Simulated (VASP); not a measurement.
# Cd2O (P-3m1) in VASP: notebook

Cd2O is run at these levels: PBE; tasks: relaxation of cell and atoms, single point.

Everything below comes from runs of VASP 6.6.1. Logs are shortened: lines on timing, memory, paths and dates and some standing lists are left out, and cuts for length are marked.

### Step 1. The cell of the first run

The structure is trigonal, space group P-3m1 (No. 164). Conventional cell: a = 3.350 Å, b = 3.350 Å, c = 11.170 Å, α = 90.00°, β = 90.00°, γ = 120.00°. Within 3.1 Å of Cd (site symmetry -3m) lie 6 O at 2.36 Å. Cd (site symmetry 3m) has 3 O at 2.36 Å within 3.1 Å. Within 4.4 Å of Cd (site symmetry -3m) lie 12 Cd at 3.35 to 3.47 Å. Within 3.1 Å of O (site symmetry 3m) lie 6 Cd at 2.36 Å.

### Step 2. Relaxation of cell and atoms, PBE

The input, INCAR:

```
PREC = Accurate
ENCUT = 700
EDIFF = 1E-7
ISMEAR = 0
SIGMA = 0.2
LREAL = F
LASPH = T
NELM = 120
ALGO = Normal
ISIF = 3
LWAVE = F
LCHARG = F
GGA = PE
IBRION = 2
NSW = 36
EDIFFG = -0.08
GGA_COMPAT = F
NELMIN = 4
```

The input, KPOINTS:

```
Automatic mesh
0
Gamma
  6 6 2
```

The input, POSCAR:

```
Cd2O
1.0
    3.3500000000      0.0000000000      0.0000000000
   -1.6750000000      2.9011851000      0.0000000000
    0.0000000000      0.0000000000     11.1700000000
Cd O
4 2
Direct
    0.0000000000      0.0000000000      0.0000000000
    0.3333333300      0.6666666700      0.7580000000
    0.6666666700      0.3333333300      0.2420000000
    0.0000000000      0.0000000000      0.5000000000
    0.3333333300      0.6666666700      0.1210000000
    0.6666666700      0.3333333300      0.8790000000
```

Potentials or basis: VASP PAW PBE potentials, release 64 (Cd_sv_GW, O).

Run with:

```console
cat potpaw_PBE.64/Cd_sv_GW/POTCAR potpaw_PBE.64/O/POTCAR > POTCAR
mpirun -np 1 vasp_std > vasp.out
```

OUTCAR:

```text
PREC = Accurate
   ENCUT = 700
   EDIFF = 1E-7
   ISMEAR = 0
   LREAL = F
   LASPH = T
   NELM = 120
   ISIF = 3
   GGA = PE
   IBRION = 2
   NSW = 36
   EDIFFG = -0.08
   NELMIN = 4

 ion  position               nearest neighbor table
   1  0.000  0.000  0.000-
   2  0.333  0.667  0.758-
   3  0.667  0.333  0.242-
   4  0.000  0.000  0.500-
   5  0.333  0.667  0.121-
   6  0.667  0.333  0.879-

  LATTYP: Found a hexagonal cell.
 ALAT       =     3.3500000000
 C/A-ratio  =     3.3343283582

  Lattice vectors:

 A1 = (   3.3500000000,   0.0000000000,   0.0000000000)
 A2 = (  -1.6750000000,   2.9011851000,   0.0000000000)
 A3 = (   0.0000000000,   0.0000000000,  11.1700000000)

Analysis of symmetry for initial positions (statically):
=====================================================================
 Subroutine PRICEL returns:
 Original cell was already a primitive cell.

 Routine SETGRP: Setting up the symmetry group for a
 hexagonal supercell.

 Subroutine GETGRP returns: Found 12 space group operations
 (whereof 12 operations were pure point group operations)
 out of a pool of 24 trial point group operations.

The static configuration has the point symmetry D_3d.

Analysis of symmetry for dynamics (positions and initial velocities):
=====================================================================
 Subroutine PRICEL returns:
 Original cell was already a primitive cell.

 Routine SETGRP: Setting up the symmetry group for a
 hexagonal supercell.

 Subroutine GETGRP returns: Found 12 space group operations
 (whereof 12 operations were pure point group operations)
 out of a pool of 24 trial point group operations.

The dynamic configuration has the point symmetry D_3d.

 Subroutine INISYM returns: Found 12 space group operations
 (whereof 12 operations are pure point group operations),
 and found     1 'primitive' translations

----------------------------------------------------------------------------------------

                                     Primitive cell

  volume of cell :     108.5609

  direct lattice vectors                    reciprocal lattice vectors
     3.350000000  0.000000000  0.000000000     0.298507463  0.172343364  0.000000000
    -1.675000000  2.901185100  0.000000000     0.000000000  0.344686728  0.000000000
     0.000000000  0.000000000 11.170000000     0.000000000  0.000000000  0.089525515

  length of vectors
     3.350000000  3.349999998 11.170000000     0.344686728  0.344686728  0.089525515

  position of ions in fractional coordinates (direct lattice)
     0.000000000  0.000000000  0.000000000
     0.333333330  0.666666670  0.758000000
     0.666666670  0.333333330  0.242000000
     0.000000000  0.000000000  0.500000000
     0.333333330  0.666666670  0.121000000
     0.666666670  0.333333330  0.879000000

  ion indices of the primitive-cell ions
   primitive index   ion index
                 1           1
                 2           2
                 3           3
                 4           4
                 5           5
                 6           6

----------------------------------------------------------------------------------------

 KPOINTS: Automatic mesh

Automatic generation of k-mesh.
 Grid dimensions read from file:
 generate k-points for:    6    6    2

 Generating k-lattice:

  Cartesian coordinates                     Fractional coordinates (reciprocal lattice)
     0.049751244  0.028723894  0.000000000     0.166666667 -0.000000000  0.000000000
     0.000000000  0.057447788  0.000000000     0.000000000  0.166666667  0.000000000
     0.000000000  0.000000000  0.044762757     0.000000000  0.000000000  0.500000000

  Length of vectors
     0.057447788  0.057447788  0.044762757

  Shift w.r.t. Gamma in fractional coordinates (k-lattice)
     0.000000000  0.000000000  0.000000000

 Subroutine IBZKPT returns following result:
 ===========================================

 Found     14 irreducible k-points:

 Following reciprocal coordinates:
            Coordinates               Weight
  0.000000  0.000000  0.000000      1.000000
  0.166667  0.000000  0.000000      6.000000
  0.333333 -0.000000  0.000000      6.000000
  0.500000  0.000000  0.000000      3.000000
  0.166667  0.166667  0.000000      6.000000
  0.333333  0.166667  0.000000     12.000000
  0.333333  0.333333  0.000000      2.000000
  0.000000  0.000000  0.500000      1.000000
  0.166667  0.000000  0.500000      6.000000
  0.333333 -0.000000  0.500000      6.000000
  0.500000  0.000000  0.500000      3.000000
  0.166667  0.166667  0.500000      6.000000
  0.333333  0.166667  0.500000     12.000000
  0.333333  0.333333  0.500000      2.000000
   k-points           NKPTS =     14   k-points in BZ     NKDIM =     14   number of bands    NBANDS=     55
   number of dos      NEDOS =    301   number of ions     NIONS =      6
   total plane-waves  NPLWV =  86400
   dimension x,y,z NGX =    30 NGY =   30 NGZ =   96
   dimension x,y,z NGXF=    60 NGYF=   60 NGZF=  192
   ions per type =               4   2
   NGX,Y,Z   is equivalent  to a cutoff of  14.89, 14.89, 14.29 a.u.
   NGXF,Y,Z  is equivalent  to a cutoff of  29.78, 29.78, 28.58 a.u.
 SYSTEM =  unknown system
   PREC   = accura    normal or accurate (medium, high low for compatibility)
   ISTART =      0    job   : 0-new  1-cont  2-samecut
   ICHARG =      2    charge: 1-file 2-atom 10-const
   ISPIN  =      1    spin polarized calculation?
   LNONCOLLINEAR =      F non collinear calculations
   LSORBIT =      F    spin-orbit coupling
   LASPH  =      T    aspherical Exc in radial PAW
   ENCUT  =  700.0 eV  51.45 Ry    7.17 a.u.   7.23  7.23 24.10*2*pi/ulx,y,z
   NELM   =    120;   NELMIN=  4; NELMDL= -5     # of ELM steps
   EDIFF  = 0.1E-06   stopping-criterion for ELM
   LREAL  =      F    real-space projection
   EDIFFG = -.8E-01   stopping-criterion for IOM
   NSW    =     36    number of steps for IOM
   IBRION =      2    ionic relax: 0-MD 1-quasi-New 2-CG
   NFREE  =      1    steps in history (QN), initial steepest desc. (CG)
   ISIF   =      3    stress and relaxation
   ISYM   =      2    0-nonsym 1-usesym 2-fastsym
   POTIM  = 0.5000    time-step for ionic-motion
   TEBEG  =    0.0;   TEEND  =   0.0 temperature during run
   PSTRESS=    0.0 pullay stress
   NELECT =      92.0000    total number of electrons
   NUPDOWN=      -1.0000    fix difference up-down
   EMIN   =  10.00;   EMAX   =-10.00  energy-range for DOS
   EFERMI =   0.00;   METHOD = LEGACY
   ISMEAR =     0;   SIGMA  =   0.20  broadening in eV -4-tet -1-fermi 0-gaus
   EFERMI_NEDOS =   21; number of points for ismear=-14 and -15
   IALGO  =     38    algorithm
   IMIX   =      4    mixing-type and parameters
     AMIX     =   0.40;   BMIX     =  1.00
     AMIX_MAG =   1.60;   BMIX_MAG =  1.00
  volume/ion in A,a.u.               =      18.09       122.10
  Fermi-wavevector in a.u.,A,eV,Ry     =   1.549220  2.927600 32.655087  2.400081
  Thomas-Fermi vector in A             =   2.654058
   LORBIT       =      0    0 simple, 1 ext, 2 COOP (PROOUT), +10 PAW based schemes
   GGA     = PE    functional components
   LHFCALC =     F    Hartree Fock is set to
   AEXX    =    0.0000 exact exchange contribution
   IVDW    =     0    specifies the selected vdW correction
   LEPSILON=     F    determine dielectric tensor
   LRPA    =     F    only Hartree local field effects (RPA)
 conjugate gradient relaxation of ions
 non-spin polarized calculation
 Gauss-broadening in eV      SIGMA  =   0.20
  energy-cutoff  :      700.00
  volume of cell :      108.56
 maximum number of plane-waves:      4590
 NGX is ok and might be reduce to    30
   NGX = 15   NGY = 15   NGZ = 49

--------------------------------------- Ionic step        1  -------------------------------------------

 number of electron      92.0000001 magnetization

 Free energy of the ion-electron system (eV)
  ---------------------------------------------------
  ext. energy  EPLUGINS =         0.00000000
  ---------------------------------------------------
  free energy    TOTEN  =       -16.60034830 eV

  energy without entropy =      -16.55420529  energy(sigma->0) =      -16.57727680

------------------------ aborting loop because EDIFF is reached ----------------------------------------

  FORCE on cell =-STRESS in cart. coord.  units (eV):
  Direction    XX          YY          ZZ          XY          YZ          ZX
  --------------------------------------------------------------------------------------
  -------------------------------------------------------------------------------------
  Total        0.4242856      0.4242856     -0.4786110      0.0000000      0.0000000      0.0000000
  in kB        6.2617466      6.2617466     -7.0634983      0.0000000      0.0000000      0.0000000
  external PRESSURE =       1.8199983 kB  Pullay stress =       0.0000000 kB
[... 145 lines left out ...]
  energy  without entropy=      -16.7299422876  energy(sigma->0) =      -16.74579195

--------------------------------------- Ionic step        5  -------------------------------------------

 number of electron      92.0000021 magnetization

 E-fermi :   5.1711     XC(G=0): -11.0051

 val. band max:        5.0802444955   @ k =   0.1667   0.0000   0.0000
 cond. band min:       5.2044640074   @ k =   0.3333   0.3333   0.5000
 fundamental gap:      0.1242195119
 Fermi energy:         5.1711079745

 k-point     1 :       0.0000    0.0000    0.0000
  band No.  band energies     occupation
      1     -97.5853      2.00000
      2     -97.2092      2.00000
      3     -97.2092      2.00000
      4     -96.2577      2.00000
      5     -58.6286      2.00000
      6     -58.6286      2.00000
[... 958 lines left out ...]
  energy  without entropy=      -16.9376018733  energy(sigma->0) =      -16.95346611

--------------------------------------- Ionic step        9  -------------------------------------------

 number of electron      92.0000023 magnetization

 Free energy of the ion-electron system (eV)
  ---------------------------------------------------
  ext. energy  EPLUGINS =         0.00000000
  ---------------------------------------------------
  free energy    TOTEN  =       -16.97376885 eV

  energy without entropy =      -16.94088638  energy(sigma->0) =      -16.95732762

 E-fermi :   5.7049     XC(G=0): -11.2776

 val. band max:        5.6906077347   @ k =   0.3333   0.3333   0.0000
 cond. band min:       5.8920827668   @ k =   0.1667   0.0000   0.0000
 fundamental gap:      0.2014750321
 Fermi energy:         5.7049393656

 k-point     1 :       0.0000    0.0000    0.0000
  band No.  band energies     occupation
      1     -97.0133      2.00000
      2     -96.7104      2.00000
      3     -96.7104      2.00000
      4     -96.1263      2.00000
      5     -58.0638      2.00000
      6     -58.0446      2.00000
[... 834 lines left out ...]
  FREE ENERGIE OF THE ION-ELECTRON SYSTEM (eV)
  ---------------------------------------------------
  free  energy   TOTEN  =       -16.9737688492 eV

  energy  without entropy=      -16.9408863823  energy(sigma->0) =      -16.95732762

 reached required accuracy - stopping structural energy minimisation
```

Wall time 20 min (1 thread of Intel Xeon Platinum 8559C (Emerald Rapids), shared host); peak memory 0.37 GiB.

Results:

```
Free energy                           : -16.9738 eV
Relaxed volume                        : 16.84 Å³/atom
Relaxed cell                          : a = 3.393 Å, b = 3.393 Å, c = 10.138 Å, α = 90.00°, β = 90.00°, γ = 120.00°
Space group after relaxing (to 0.1 Å) : P-3m1 (No. 164)
Energy gained by relaxing             : 62.2 meV/atom
Ionic steps                           : 9
Pressure after relaxing               : 0.0 GPa
Largest force after relaxing          : 0.058 eV/Å
Band gap on the k mesh                : zero (bands 46 and 47 overlap by 1.23 eV)
```

Forces in eV/Å, atoms in the order of the input:
```
Cd   0.000  0.000  0.000
Cd   0.000  0.000  0.039
Cd   0.000  0.000 -0.039
Cd   0.000  0.000  0.000
O    0.000  0.000  0.058
O    0.000  0.000 -0.058
```

Step by step:
| step | energy change (eV) | largest force (eV/Å) | pressure (GPa) | volume (Å³) |
| --- | --- | --- | --- | --- |
| 1 | 0.0000 | 0.8380 | 0.18 | 108.56 |
| 2 | -0.0632 | 0.6104 | -0.94 | 108.88 |
| 3 | -0.1340 | 0.5875 | -3.55 | 109.79 |
| 4 | -0.1613 | 0.6210 | -3.27 | 108.89 |
| 5 | -0.2292 | 0.7023 | -2.32 | 106.19 |
| 6 | -0.2950 | 0.8338 | 0.38 | 100.87 |
| 7 | -0.3274 | 0.6440 | 0.47 | 100.66 |
| 8 | -0.3690 | 0.0922 | 0.96 | 100.02 |
| 9 | -0.3734 | 0.0577 | 0.02 | 101.07 |

Final structure:
```
Cd O
1.0
     3.39287    0.00000    0.00000
    -1.69643    2.93831    0.00000
     0.00000    0.00000   10.13797
Cd O
4 2
Direct
  0.00000 0.00000 0.00000
  0.33333 0.66667 0.72683
  0.66667 0.33333 0.27317
  0.00000 0.00000 0.50000
  0.33333 0.66667 0.13375
  0.66667 0.33333 0.86625
```

Caveat: the k points lie up to 0.36 Å⁻¹ apart in the final cell, too coarse for converged energies and pressures of a metal; the relaxation stopped at a loose force limit of 0.08 eV/Å, so its end isn't a converged minimum.

### Step 3. Single point, PBE

The input, INCAR:

```
SYSTEM = Cd2O
PREC     = Accurate       ! precision mode
ENCUT    = 600            ! plane-wave cutoff, eV
EDIFF    = 1E-6           ! SCF threshold, eV
ISMEAR   = 0              ! smearing method
SIGMA    = 0.2            ! smearing width, eV
LREAL    = .FALSE.        ! projectors in reciprocal space
LASPH    = .TRUE.         ! aspherical terms in the spheres
NELM     = 120            ! most SCF steps
ALGO     = Normal         ! electronic algorithm
ISIF     = 2              ! what is computed and relaxed
LWAVE    = .FALSE.        ! write WAVECAR
LCHARG   = .TRUE.         ! write CHGCAR
GGA      = PE             ! functional
LELF     = .TRUE.         ! ELF
LVHAR    = .TRUE.       
NBANDS   = 22             ! bands
GGA_COMPAT= .FALSE.
```

The input, KPOINTS:

```
Automatic mesh
0
G
  7 7 4
  0 0 0
```

The input, POSCAR:

```
Cd2O
1.0
    3.3549080690      0.0000000032      0.0000000000
   -1.6774540372      2.9054356136      0.0000000000
    0.0000000000      0.0000000000      5.1577422650
Cd O
2 1
Direct
    0.6666666667      0.3333333333      0.2759396896
    0.3333333333      0.6666666667      0.7240603104
    0.0000000000      0.0000000000      0.0000000000
```

Potentials or basis: VASP PAW PBE potentials, release 64 (Cd, O).

Run with:

```console
cat potpaw_PBE.64/Cd/POTCAR potpaw_PBE.64/O/POTCAR > POTCAR
mpirun -np 1 vasp_std > vasp.out
```

Run time: 50 s. Hardware: 1 thread of Intel Xeon 8481C, shared host; peak memory 0.19 GiB.

The run converged. Its results:

```
Free energy            : -8.2985 eV
Pressure               : 0.8 GPa
Largest force          : 0.017 eV/Å
Band gap on the k mesh : zero (bands 15 and 16 overlap by 1.51 eV)
```

Forces on the atoms (eV/Å):
```
Cd   0.000  0.000  0.017
Cd   0.000  0.000 -0.017
O    0.000  0.000  0.000
```

Stress tensor (GPa, compression positive):
```
0.83 0.00 0.00
0.00 0.83 0.00
0.00 0.00 0.64
```

Levels at points of the mesh, in eV from the Fermi level:
| k point | band 12 | band 13 | band 14 | band 15 | band 16 | band 17 | band 18 | band 19 |
| --- | --- | --- | --- | --- | --- | --- | --- | --- |
| (0.00, 0.00, 0.00) | -6.22 | -4.47 | -1.97 | -1.97 | 2.25 | 3.37 | 10.27 | 10.27 |
| (0.00, 0.00, 0.50) | -7.10 | -2.06 | -2.06 | -1.94 | -1.44 | 8.48 | 9.21 | 11.66 |

### Step 4. Single point, PBE

This run uses another cell than the first one, of 16.81 Å³/atom.

The input, INCAR:

```
PREC = Accurate
ENCUT = 600
EDIFF = 1E-6
ISMEAR = 0
SIGMA = 0.1
LREAL = False
LASPH = True
NELM = 120
ALGO = Normal
ISIF = 2
LWAVE = False
LCHARG = False
GGA = PE
NBANDS = 39
GGA_COMPAT = False
```

The input, KPOINTS:

```
Automatic mesh
0
Gamma
  6 6 2
```

The input, POSCAR:

```
Cd2O
1.0
    3.3862599053      0.0000000000      0.0000000000
   -1.6931299527      2.9325871018      0.0000000000
    0.0000000000      0.0000000000     10.1546388697
Cd O
4 2
Direct
    0.0000000000      0.0000000000      0.0000000000
    0.3333333333      0.6666666667      0.7261912798
    0.6666666667      0.3333333333      0.2738087202
    0.0000000000      0.0000000000      0.5000000000
    0.3333333333      0.6666666667      0.1354127721
    0.6666666667      0.3333333333      0.8645872279
```

Run with:

```console
cat potpaw_PBE.64/Cd/POTCAR potpaw_PBE.64/O/POTCAR > POTCAR
mpirun -np 1 vasp_std > vasp.out
```

It took 73 s on 1 thread of Intel Xeon 8481C, shared host; peak memory 0.26 GiB.

The run converged. Its results:

* Free energy: -16.6449 eV
* Pressure: 0.8 GPa
* Largest force: 0.091 eV/Å
* Band gap on the k mesh: zero (bands 30 and 31 overlap by 1.27 eV)

Forces on the atoms (eV/Å):
```
Cd   0.000  0.000  0.000
Cd   0.000  0.000 -0.057
Cd   0.000  0.000  0.057
Cd   0.000  0.000  0.000
O    0.000  0.000 -0.091
O    0.000  0.000  0.091
```

Stress tensor (GPa, compression positive):
```
0.72 0.00 0.00
0.00 0.72 0.00
0.00 0.00 1.01
```

Levels at points of the mesh, in eV from the Fermi level:
```csv
k point,band 28,band 29,band 30,band 31,band 32,band 33
"(0.00, 0.00, 0.00)",-1.99,-1.78,-1.78,-1.24,2.20,3.78
"(0.50, 0.00, 0.00)",-2.01,-1.77,-1.32,0.57,1.32,3.64
"(0.00, 0.00, 0.50)",-2.35,-1.78,-1.78,0.49,0.67,5.27
"(0.50, 0.00, 0.50)",-2.03,-1.83,-1.63,1.05,1.46,2.98
```

### Step 5. The runs side by side

```csv
task,potentials or basis,cell,k mesh,cutoff (eV),smearing,gap on the mesh (eV),pressure (GPa),largest force (eV/Å)
relaxation of cell and atoms,"VASP PAW PBE potentials, release 64 (Cd_sv_GW, O)","relaxed from a = 3.350, b = 3.350, c = 11.170 Å, angles 90.0, 90.0, 120.0°, 6 atoms, atomic positions A",6 × 6 × 2,700,gaussian 0.2 eV,none,0.0,0.06
single point,"VASP PAW PBE potentials, release 64 (Cd, O)","a = 3.355, b = 3.355, c = 5.158 Å, angles 90.0, 90.0, 120.0°, 3 atoms, atomic positions B",7 × 7 × 4,600,gaussian 0.2 eV,none,0.8,0.02
single point,"VASP PAW PBE potentials, release 64 (Cd, O)","a = 3.386, b = 3.386, c = 10.155 Å, angles 90.0, 90.0, 120.0°, 6 atoms, atomic positions C",6 × 6 × 2,600,gaussian 0.1 eV,none,0.8,0.09
```

Alike in all rows: level PBE; no spin polarisation.

Caveats: some runs use coarse meshes; the relaxation stopped at a loose force limit of 0.08 eV/Å, so its end isn't a converged minimum (at least some runs).

Absolute energies hang on the potentials; compare differences alone.

The gap in the log of VASP goes by the Fermi energy; the results here count the filled bands.